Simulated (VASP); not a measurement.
# Si8BO16 (a cell with a defect) in VASP: further runs, part 2 of 2

VASP 6.6.1. The steps go on from the part before.

## Step 4: Single point, PBE

The input, INCAR:

```
  PREC = Accurate
  ENCUT = 520
  EDIFF = 1E-6
  ISMEAR = -1
  SIGMA = 0.01
  LREAL = False
  LASPH = True
  NELM = 120
  ALGO = Normal
  ISIF = 2
  LWAVE = False
  LCHARG = False
  GGA = PE
  NELECT = 128.0
  NBANDS = 84
  GGA_COMPAT = False
```

The input, KPOINTS:

```
Automatic mesh
0
Gamma
  1 1 1
  0.25 0.25 0.25
```

The input, POSCAR:

```
Si8BO16
1.0
    0.0000000000      5.0813926900      7.0944098900
    5.0813926900      0.0000000000      7.0944098900
    5.0813926900      5.0813926900      0.0000000000
Si O B
8 16 1
Direct
    0.2512625066      0.2792792271      0.4353826124
    0.6207469442      0.7754591167      0.9688613081
    0.1313037717      0.6699515389      0.0804100026
    0.5542630460      0.1762332206      0.6392973598
    0.4015704016      0.8423425141      0.4172022840
    0.9334349634      0.3282714978      0.8790525504
   -0.0043518589      0.0018292493      0.2963955025
    0.5455590567      0.4745144489      0.7865865041
    0.1236573231      0.2769783525      0.6793404883
    0.5043791625      0.7560020019      0.2024768937
    0.4906695414      0.3573764716      0.7249401922
    1.0109450344      0.8486679353      0.2141668199
    0.4563533624      0.2503637168      0.4465511133
    1.0092897311      0.7990585689      0.8654638929
    0.1636202916      0.8747233474      0.4761920958
    0.7736609666      0.3085320260      0.8469869013
   -0.0074662704      0.1888727883      0.1168614633
    0.5331387052      0.6652879170      0.5921091633
    0.3377058358      0.0695981760      0.3734194379
    0.8146303555      0.5743660657      0.8824398704
    0.3694857341      0.5927059712      0.9789793313
    0.8298845976      0.0283949708      0.5503537746
    0.1267001399      0.4781631170      0.2518280756
    0.5356776623      0.9998884317      0.8300501644
    0.0043094710     -0.1112370567      0.6656740854
```

Command:

```bash
$ cat potpaw_PBE.64/Si/POTCAR potpaw_PBE.64/O/POTCAR potpaw_PBE.64/B/POTCAR > POTCAR
$ mpirun -np 1 vasp_std > vasp.out
```

Wall time 9 min (1 thread of Intel Xeon 8481C, shared host); peak memory 0.6 GiB.

It converged, with:

- Free energy: -200.5028 eV
- Largest force: 0.117 eV/Å

Forces in eV/Å, atoms in the order of the input:
```
Si  -0.047 -0.019  0.001
Si   0.037  0.016  0.004
Si   0.067 -0.094 -0.017
Si  -0.004  0.020  0.004
Si  -0.033 -0.018 -0.027
Si   0.015  0.047  0.015
Si   0.012  0.034 -0.037
Si  -0.018 -0.028  0.000
O   -0.011 -0.009  0.017
O    0.034 -0.016  0.006
O    0.011  0.009  0.027
O   -0.035 -0.001  0.003
O    0.001 -0.026 -0.007
O   -0.020  0.080 -0.036
O   -0.033 -0.031  0.048
O    0.005  0.012 -0.009
O   -0.011 -0.044  0.039
O    0.003  0.034 -0.033
O    0.026 -0.004  0.009
O   -0.043  0.008 -0.022
O   -0.028  0.003  0.017
O    0.005 -0.065  0.012
O    0.007  0.021 -0.005
O   -0.015 -0.004  0.022
B    0.075  0.075 -0.031
```

Levels at points of the mesh, in eV from the Fermi level:
```
           k point  band 60  band 61  band 62  band 63  band 64  band 65  band 66  band 67  band 68  band 69
(0.25, 0.25, 0.25)    -1.09    -0.88    -0.67    -0.53    -0.31     4.25     5.51     5.65     5.85     6.72
```

Caveat: the cell carries a net charge on a neutralising background, which shifts energy and pressure; the cell is charged against a uniform background, so pressure and absolute levels hang on convention.

## Step 5: Single point, PBE

The input, INCAR:

```
SYSTEM = Si8BO16
PREC = Accurate
ENCUT = 520
EDIFF = 1E-6
ISMEAR = 0
SIGMA = 0.01
LREAL = .False.
LASPH = .True.
NELM = 120
ALGO = Normal
ISIF = 2
LWAVE = .False.
LCHARG = .False.
GGA = PE
NBANDS = 84
NELECT = 130.0
GGA_COMPAT = .False.
```

KPOINTS is that of step 4.

The input, POSCAR:

```
Si8BO16
1.0
    0.0000000000      5.0813926900      7.0944098900
    5.0813926900      0.0000000000      7.0944098900
    5.0813926900      5.0813926900      0.0000000000
Si O B
8 16 1
Direct
    0.2626907818      0.2485663742      0.4788135086
    0.7372829843      0.7491529952      0.9867447714
    0.1027160729      0.6444054946      0.1304736843
    0.5940779480      0.1521046424      0.6442395414
    0.4019503061      0.8569408486      0.3855036993
    0.9022674408      0.3606194043      0.8650506298
   -0.0069376875      0.0170104492      0.2515992279
    0.5065762110      0.5044397038      0.7702638867
    0.1258272107      0.2332285681      0.7122906413
    0.5630046453      0.7440744901      0.1918228894
    0.5014462286      0.3789490749      0.6581544293
    1.0030924214      0.8736634970      0.1608752359
    0.4882919585      0.1667161453      0.4953560447
    0.9354996805      0.6666016947      1.0602436527
    0.1809937647      0.8871858689      0.3945310198
    0.7334996753      0.3570529614      0.8292991384
   -0.0567260118      0.2338217804      0.1064972538
    0.4760653027      0.7139880130      0.6028064918
    0.3194791902      0.0932407969      0.3513824982
    0.8131081629      0.5984887828      0.8431025691
    0.3296889615      0.5564285620      0.9800730102
    0.8480170513      0.0403197961      0.5023265036
    0.1349108281      0.4885096665      0.3576739662
    0.6135889773      0.9921831623      0.8634086627
    0.0287669012     -0.0808473664      0.6045635212
```

Potentials or basis: VASP PAW PBE potentials, release 64 (Si, O, B).

Command:

```bash
$ cat potpaw_PBE.64/Si/POTCAR potpaw_PBE.64/O/POTCAR potpaw_PBE.64/B/POTCAR > POTCAR
$ mpirun -np 1 vasp_std > vasp.out
```

OUTCAR:

```text
SYSTEM = Si8BO16
   PREC = Accurate
   ENCUT = 520
   EDIFF = 1E-6
   ISMEAR = 0
   LREAL = .False.
   LASPH = .True.
   NELM = 120
   ISIF = 2
   GGA = PE
   NELECT = 130.0

 ion  position               nearest neighbor table
   1  0.263  0.249  0.479-  23 1.61   9 1.62  13 1.63  19 1.64   4 3.05   5 3.05   3 3.09   6 3.09

   2  0.737  0.749  0.987-  14 1.61  20 1.62  24 1.63  10 1.64   6 3.05   5 3.06   4 3.10
   3  0.103  0.644  0.130-  14 1.60  21 1.61  23 1.62  12 1.65   1 3.09   7 3.13
   4  0.594  0.152  0.644-  24 1.60  13 1.60  11 1.60  22 1.73   1 3.05   8 3.08   2 3.10
   5  0.402  0.857  0.386-  10 1.60  18 1.60  19 1.61  15 1.74   8 3.05   1 3.05   2 3.06
   6  0.902  0.361  0.865-  16 1.62   9 1.62  20 1.62  17 1.66   7 3.02   2 3.05   8 3.08   1 3.09

   7  0.993  0.017  0.252-  12 1.57  17 1.59  22 1.72  15 1.73  25 2.40   6 3.02   3 3.13
   8  0.507  0.504  0.770-  21 1.61  16 1.62  18 1.63  11 1.63   5 3.05   6 3.08   4 3.08
   9  0.126  0.233  0.712-   6 1.62   1 1.62
  10  0.563  0.744  0.192-   5 1.60   2 1.64
  11  0.501  0.379  0.658-   4 1.60   8 1.63
  12  0.003  0.874  0.161-   7 1.57   3 1.65
  13  0.488  0.167  0.495-   4 1.60   1 1.63
  14  0.935  0.667  0.060-   3 1.60   2 1.61
  15  0.181  0.887  0.395-  25 1.53   7 1.73   5 1.74
  16  0.733  0.357  0.829-   6 1.62   8 1.62
  17  0.943  0.234  0.106-   7 1.59   6 1.66
  18  0.476  0.714  0.603-   5 1.60   8 1.63
  19  0.319  0.093  0.351-   5 1.61   1 1.64
  20  0.813  0.598  0.843-   6 1.62   2 1.62
  21  0.330  0.556  0.980-   8 1.61   3 1.61
  22  0.848  0.040  0.502-  25 1.50   7 1.72   4 1.73
  23  0.135  0.489  0.358-   1 1.61   3 1.62
  24  0.614  0.992  0.863-   4 1.60   2 1.63
  25  0.029  0.919  0.605-  22 1.50  15 1.53   7 2.40

  LATTYP: Found a body centered tetragonal cell.
 ALAT       =     7.1861744579
 C/A-ratio  =     1.9744608015

  Lattice vectors:

 A1 = (  -5.0813926900,   0.0000000000,   7.0944098900)
 A2 = (   5.0813926900,   0.0000000000,   7.0944098900)
 A3 = (   0.0000000000,   5.0813926900,  -7.0944098900)

Analysis of symmetry for initial positions (statically):
=====================================================================
 Subroutine PRICEL returns:
 Original cell was already a primitive cell.

 Routine SETGRP: Setting up the symmetry group for a
 body centered tetragonal supercell.

 Subroutine GETGRP returns: Found  1 space group operations
 (whereof  1 operations were pure point group operations)
 out of a pool of 16 trial point group operations.

The static configuration has the point symmetry C_1 .

Analysis of symmetry for dynamics (positions and initial velocities):
=====================================================================
 Subroutine PRICEL returns:
 Original cell was already a primitive cell.

 Routine SETGRP: Setting up the symmetry group for a
 body centered tetragonal supercell.

 Subroutine GETGRP returns: Found  1 space group operations
 (whereof  1 operations were pure point group operations)
 out of a pool of 16 trial point group operations.

The dynamic configuration has the point symmetry C_1 .

 Subroutine INISYM returns: Found  1 space group operations
 (whereof  1 operations are pure point group operations),
 and found     1 'primitive' translations

----------------------------------------------------------------------------------------

                                     Primitive cell
[... 97 lines left out ...]
 -0.000000  0.250000  0.000000      2.000000
   k-points           NKPTS =      4   k-points in BZ     NKDIM =      4   number of bands    NBANDS=     84
   number of dos      NEDOS =    301   number of ions     NIONS =     25
   total plane-waves  NPLWV = 264600
   dimension x,y,z NGX =    70 NGY =   70 NGZ =   54
   dimension x,y,z NGXF=   140 NGYF=  140 NGZF=  108
   ions per type =               8  16   1
   NGX,Y,Z   is equivalent  to a cutoff of  13.34, 13.34, 12.49 a.u.
   NGXF,Y,Z  is equivalent  to a cutoff of  26.67, 26.67, 24.98 a.u.
 SYSTEM =  Si8BO16
   PREC   = accura    normal or accurate (medium, high low for compatibility)
   ISTART =      0    job   : 0-new  1-cont  2-samecut
   ICHARG =      2    charge: 1-file 2-atom 10-const
   ISPIN  =      1    spin polarized calculation?
   LNONCOLLINEAR =      F non collinear calculations
   LSORBIT =      F    spin-orbit coupling
   LASPH  =      T    aspherical Exc in radial PAW
   ENCUT  =  520.0 eV  38.22 Ry    6.18 a.u.  16.23 16.23 13.36*2*pi/ulx,y,z
   NELM   =    120;   NELMIN=  2; NELMDL= -5     # of ELM steps
   EDIFF  = 0.1E-05   stopping-criterion for ELM
   LREAL  =      F    real-space projection
   EDIFFG = 0.1E-04   stopping-criterion for IOM
   NSW    =      0    number of steps for IOM
   IBRION =     -1    ionic relax: 0-MD 1-quasi-New 2-CG
   NFREE  =      0    steps in history (QN), initial steepest desc. (CG)
   ISIF   =      2    stress and relaxation
   ISYM   =      2    0-nonsym 1-usesym 2-fastsym
   POTIM  = 0.5000    time-step for ionic-motion
   TEBEG  =    0.0;   TEEND  =   0.0 temperature during run
   PSTRESS=    0.0 pullay stress
   NELECT =     130.0000    total number of electrons
   NUPDOWN=      -1.0000    fix difference up-down
   EMIN   =  10.00;   EMAX   =-10.00  energy-range for DOS
   EFERMI =   0.00;   METHOD = LEGACY
   ISMEAR =     0;   SIGMA  =   0.01  broadening in eV -4-tet -1-fermi 0-gaus
   EFERMI_NEDOS =   21; number of points for ismear=-14 and -15
   IALGO  =     38    algorithm
   IMIX   =      4    mixing-type and parameters
     AMIX     =   0.40;   BMIX     =  1.00
     AMIX_MAG =   1.60;   BMIX_MAG =  1.00
  volume/ion in A,a.u.               =      14.65        98.89
  Fermi-wavevector in a.u.,A,eV,Ry     =   1.159005  2.190202 18.276609  1.343293
  Thomas-Fermi vector in A             =   2.295602
   LORBIT       =      0    0 simple, 1 ext, 2 COOP (PROOUT), +10 PAW based schemes
   GGA     = PE    functional components
   LHFCALC =     F    Hartree Fock is set to
   AEXX    =    0.0000 exact exchange contribution
   IVDW    =     0    specifies the selected vdW correction
   LEPSILON=     F    determine dielectric tensor
   LRPA    =     F    only Hartree local field effects (RPA)
 non-spin polarized calculation
 Gauss-broadening in eV      SIGMA  =   0.01
  energy-cutoff  :      520.00
  volume of cell :      366.36
 maximum number of plane-waves:      9873
 NGX is ok and might be reduce to    70

 number of electron     129.9999993 magnetization

 Free energy of the ion-electron system (eV)
  ---------------------------------------------------
  ext. energy  EPLUGINS =         0.00000000
  ---------------------------------------------------
  free energy    TOTEN  =      -194.80925762 eV

  energy without entropy =     -194.80925762  energy(sigma->0) =     -194.80925762

 E-fermi :   2.5384     XC(G=0):  -8.2718

 val. band max:        2.4709772035   @ k =  -0.0000  -0.0000  -0.2500
 cond. band min:       5.4691107829   @ k =  -0.0000   0.2500   0.0000
 fundamental gap:      2.9981335794
 Fermi energy:         2.5383630998

 k-point     1 :       0.2500    0.2500    0.2500
  band No.  band energies     occupation
      1     -21.1884      2.00000
      2     -19.4817      2.00000
      3     -19.1787      2.00000
      4     -18.8591      2.00000
      5     -18.6738      2.00000
      6     -18.5345      2.00000
[... 309 lines left out ...]
     76       9.1196      0.00000
     77       9.2458      0.00000
 [bands above 77 left out]

------------------------ aborting loop because EDIFF is reached ----------------------------------------

  FORCE on cell =-STRESS in cart. coord.  units (eV):
  Direction    XX          YY          ZZ          XY          YZ          ZX
  --------------------------------------------------------------------------------------
  -------------------------------------------------------------------------------------
  Total       -4.0307104     -3.1403531     -1.7855045      1.2039305      0.6087778     -1.1135850
  in kB      -17.6270804    -13.7333751     -7.8083583      5.2650223      2.6623036     -4.8699237
  external PRESSURE =     -13.0562713 kB  Pullay stress =       0.0000000 kB

 VOLUME and BASIS-vectors are now :
 -----------------------------------------------------------------------------
  energy-cutoff  :      520.00
  volume of cell :      366.36
      direct lattice vectors                 reciprocal lattice vectors
     0.000000000  5.081392690  7.094409890    -0.098398221  0.098398221  0.070478025
     5.081392690  0.000000000  7.094409890     0.098398221 -0.098398221  0.070478025
     5.081392690  5.081392690  0.000000000     0.098398221  0.098398221 -0.070478025

 POSITION                                       TOTAL-FORCE (eV/Angst)
 -----------------------------------------------------------------------------------
      3.69610      3.76787      3.62707        -0.031043      0.003156      0.019973
      8.82078      8.76046     10.54539         0.011247      0.022309      0.009006
      3.93747      1.18493      5.30039         0.013503     -0.048736      0.016417
      4.04654      6.29238      5.29373        -0.038649     -0.015236      0.024331
      6.31335      4.00136      8.93109        -0.004309     -0.023076     -0.022641
      6.22811      8.98044      8.95944        -0.000811      0.021402     -0.005171
[... 17 lines left out ...]
      9.42899      7.50521     11.39201        -0.008283      0.013018      0.000633
      7.74260      3.21820      6.72493         0.060418      0.069560      0.012907
 -----------------------------------------------------------------------------------
    total drift:                               -0.001102     -0.000564     -0.000861

  FREE ENERGIE OF THE ION-ELECTRON SYSTEM (eV)
  ---------------------------------------------------
  free  energy   TOTEN  =      -194.8092576174 eV

  energy  without entropy=     -194.8092576174  energy(sigma->0) =     -194.80925762
```

It took 7.2 min on 1 thread of Intel Xeon 8481C, shared host; peak memory 0.57 GiB.

What came out:

- Free energy: -194.8093 eV
- Largest force: 0.093 eV/Å

Forces on the atoms (eV/Å):
```
Si  -0.031  0.003  0.020
Si   0.011  0.022  0.009
Si   0.014 -0.049  0.016
Si  -0.039 -0.015  0.024
Si  -0.004 -0.023 -0.023
Si  -0.001  0.021 -0.005
Si  -0.013 -0.014 -0.017
Si   0.006  0.024 -0.003
O    0.002 -0.003  0.002
O   -0.001 -0.015  0.021
O    0.002  0.018  0.007
O   -0.044 -0.015 -0.006
O    0.010 -0.025 -0.020
O   -0.012 -0.008 -0.007
O   -0.001  0.032  0.008
O   -0.002  0.006  0.001
O   -0.010 -0.032  0.020
O   -0.002  0.001 -0.024
O    0.014  0.014  0.006
O   -0.004 -0.007 -0.006
O   -0.006 -0.011 -0.010
O    0.057 -0.006 -0.028
O    0.001 -0.002  0.003
O   -0.008  0.013  0.001
B    0.060  0.070  0.013
```

Caveat: the cell carries a net charge on a neutralising background, which shifts energy and pressure; the cell is charged against a uniform background, so pressure and absolute levels hang on convention.
